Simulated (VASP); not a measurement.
Here is a VASP 6.6.1 calculation.

POSCAR

```
TiO2
1.0
    6.1535771931     -1.8834685000      0.0000000000
    6.1535771931      1.8834685000      0.0000000000
   -1.9283261078      0.0000000000      6.3289668713
Ti O
4 8
Direct
    0.9000710000      0.9000710000      0.2896020000
    0.1952860000      0.1952860000      0.2837620000
    0.0999290000      0.0999290000      0.7103980000
    0.8047140000      0.8047140000      0.7162380000
    0.3619310000      0.3619310000      0.2933970000
    0.2634885000      0.2634885000      0.6525000000
    0.8671885000      0.8671885000      0.9952910000
    0.7365115000      0.7365115000      0.3475000000
    0.9416475000      0.9416475000      0.6300210000
    0.1328115000      0.1328115000      0.0047090000
    0.6380690000      0.6380690000      0.7066030000
    0.0583525000      0.0583525000      0.3699790000
```

File INCAR.step1:

```
  PREC = Accurate
  ENCUT = 520
  ISMEAR = -1
  SIGMA = 0.05
  LREAL = F
  LASPH = T
  NELM = 80
  NBANDS = 60
  GGA = PE
  ALGO = Normal
  EDIFF = 1E-4
  LWAVE = T
  LCHARG = F
  KPAR = 4
```

File INCAR.step2:

```
  PREC = Accurate
  ENCUT = 520
  EDIFF = 1E-7
  ISMEAR = -1
  SIGMA = 0.05
  LREAL = F
  LASPH = T
  NELM = 80
  ALGO = Normal
  ISIF = 2
  LWAVE = F
  LCHARG = T
  METAGGA = R2SCAN
  LMIXTAU = T
  LVHAR = T
  NBANDS = 60
  ISTART = 1
  KPAR = 4
```

The input KPOINTS:

```
regular mesh
0
Gamma
  8 8 4
```

Potentials or basis: VASP PAW PBE potentials, release 64 (Ti_sv, O).

The run is started by

```sh
$ cat potpaw_PBE.64/Ti_sv/POTCAR potpaw_PBE.64/O/POTCAR > POTCAR
$ cp INCAR.step1 INCAR
$ mpirun -np 4 vasp_std > vasp.out
$ cp INCAR.step2 INCAR
$ mpirun -np 4 vasp_std > vasp.out
```

Task: Predict the pressure.

Result: -4.6 GPa.

Task: Estimate the band gap on the k mesh.

Result: 3.13 eV (least direct gap 3.32 eV).

Task: Estimate the largest force.

Result: 0.118 eV/Å.

Forces on the atoms (eV/Å):
```
Ti  -0.017  0.000 -0.057
Ti  -0.029  0.000 -0.115
Ti   0.017  0.000  0.057
Ti   0.029  0.000  0.115
O   -0.111  0.000  0.011
O   -0.073  0.000 -0.007
O   -0.103  0.000 -0.029
O    0.073  0.000  0.007
O   -0.007  0.000 -0.066
O    0.103  0.000  0.029
O    0.111  0.000 -0.011
O    0.007  0.000  0.066
```

Caveat: the cell stands under tension; the PAW data sets were made with another functional, which shifts forces and pressure a little. A k mesh can miss the band edges.

Timing: the r2SCAN single point behind this (12 atoms in its input) took 39 min on 4 MPI ranks of virtual AMD Turin. The host was shared with other jobs, which can slow a run.
